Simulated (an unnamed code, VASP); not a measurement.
**One calculation of AlO2, two programs**

```
Al O
1.0
     4.07855    0.00000    0.00000
     0.00000    4.07855    0.00000
     0.00000    0.00000    4.07855
Al O
2 4
Direct
  0.00000 0.00000 0.00000
  0.50000 0.50000 0.50000
  0.75000 0.25000 0.75000
  0.25000 0.75000 0.75000
  0.25000 0.25000 0.25000
  0.75000 0.75000 0.25000
```

Alike in both runs: task relaxation of cell and atoms; functional PBE; k mesh 10 × 10 × 10; occupations gaussian, width 0.1 eV; collinear spin.

|  | VASP | unnamed code |
| --- | --- | --- |
| version | VASP 6.6.1 | unnamed code |
| potentials or method | VASP PAW PBE potentials, release 64 (Al, O) | scalar-relativistic, plane waves, PAW |
| plane-wave cutoff (eV) | 600 | 420 |
| valence electrons in the cell | 30 | 30 |

The unnamed code gave:

* gap on the k mesh at the Fermi level, each at its own relaxed structure (eV): none
* net moment per atom (μB): 0.33
* relaxed volume (Å³/atom): 11.33
* relaxed length of the cell vector where the two differ most in proportion (Å): 4.082

**Question.** Which values does VASP return?

**Answer.** gap on the k mesh at the Fermi level, each at its own relaxed structure (eV): none; net moment per atom (μB): 0.33; relaxed volume (Å³/atom): 11.31; relaxed length of the cell vector where the two differ most in proportion (Å): 4.079.

A gap of «none» marks a metal or a gap that the smearing closes.

Noted on VASP's run: the relaxation stopped at its first step, so nothing moved.

Run times:

- unnamed code: 22 s of wall time on 1 thread of an Intel Xeon 6975P-C (Granite Rapids), started by `dft run input.yaml --threads 1 --pin off --max-ram 2560MiB --backend cpu --events-out ev --progress --plain --runs-dir out`.

Each run was timed once on a host shared with other jobs, which can slow it. The unnamed code's time covers its whole relaxation, of 4 steps. The unnamed code was a development build.
